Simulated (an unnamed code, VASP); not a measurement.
Two plane-wave programs on Si4BW

INCAR

```
SYSTEM = Si4BW
ALGO = Normal
EDIFF = 1E-7
EDIFFG = -0.04
ENCUT = 600
GGA = PE
IBRION = 2
ISIF = 3
ISMEAR = 0
LASPH = .TRUE.
LCHARG = .FALSE.
LREAL = .FALSE.
LWAVE = .FALSE.
NELM = 80
NSW = 90
PREC = Accurate
SIGMA = 0.1
```

The input KPOINTS:

```
k-points
0
G
  6 6 4
  0 0 0
```

File POSCAR:

```
Si4BW
1.0
    3.4310171600      0.0000000000      0.0000000000
    0.0000000000      3.4310171600      0.0000000000
    0.0000000000      0.0000000000      5.9024089600
Si B W
4 1 1
Direct
    0.5000000000      0.5000000000      0.7816317100
    0.5000000000      0.5000000000      0.2183682900
    0.5000000000      0.0000000000      0.5000000000
    0.0000000000      0.5000000000      0.5000000000
    0.5000000000      0.5000000000      0.5000000000
    0.0000000000      0.0000000000      0.0000000000
```

Input for the unnamed code:

```yaml
crystal:
  lattice:
    - [3.43101716, 0.0, 0.0]
    - [0.0, 3.43101716, 0.0]
    - [0.0, 0.0, 5.90240896]
  atoms:
    - { symbol: Si, position: [0.5, 0.5, 0.78163171] }
    - { symbol: Si, position: [0.5, 0.5, 0.21836829] }
    - { symbol: Si, position: [0.5, 0.0, 0.5] }
    - { symbol: Si, position: [0.0, 0.5, 0.5] }
    - { symbol: B, position: [0.5, 0.5, 0.5] }
    - { symbol: W, position: [0.0, 0.0, 0.0] }
basis:
  ecutwfc: 420
kpoints:
  mp_grid: { grid: [6, 6, 4] }
hamiltonian:
  xc: pbe
scf:
  occupations: { method: gaussian, width: 0.1 }
  lower_state_search: "off"
output:
  forces: true
  stress: true
  eigenvalues: true
relax:
  adjacent_minimum: "off"
  f_tol: 0.04
  max_steps: 70
  cell: { stress_tol: 0.4 }
```

Change from the starting cell: species swapped into the RbAlF4 type (P4/mmm, No. 123).

Alike in both runs: task relaxation of cell and atoms; functional PBE; k mesh 6 × 6 × 4; occupations gaussian, width 0.1 eV; no spin polarisation.

|  | VASP | unnamed code |
| --- | --- | --- |
| version | VASP 6.6.1 | unnamed code |
| potentials or method | VASP PAW PBE potentials, release 64 (Si, B, W_sv), cutoff 600 eV | scalar-relativistic, plane waves, PAW |
| valence electrons in the cell | 33 | 33 |

```tsv
	VASP	unnamed code	unnamed code less VASP
gap on the k mesh at the Fermi level, each at its own relaxed structure (eV)	none	none	-
relaxed volume (Å³/atom)	15.44	15.42	-0.014
relaxed cell length with the largest relative difference (Å)	6.522	6.495	-0.0274
```

A gap of «none» marks a metal or a gap that the smearing closes.

Spin-orbit coupling is off throughout. Noted on VASP's run: the volume moved by over 15 %.

Cost of the runs:

- unnamed code: 65 s of wall time on 1 thread of an AMD EPYC (Zen 3), started by `dft run input.yaml --threads 1 --pin off --max-ram 2560MiB --backend cpu --events-out ev --progress --plain --runs-dir out`.

Each time is that of a single run on a host shared with other jobs, which can slow it. The unnamed code's time covers its whole relaxation, of 10 steps. The unnamed code was a development build.
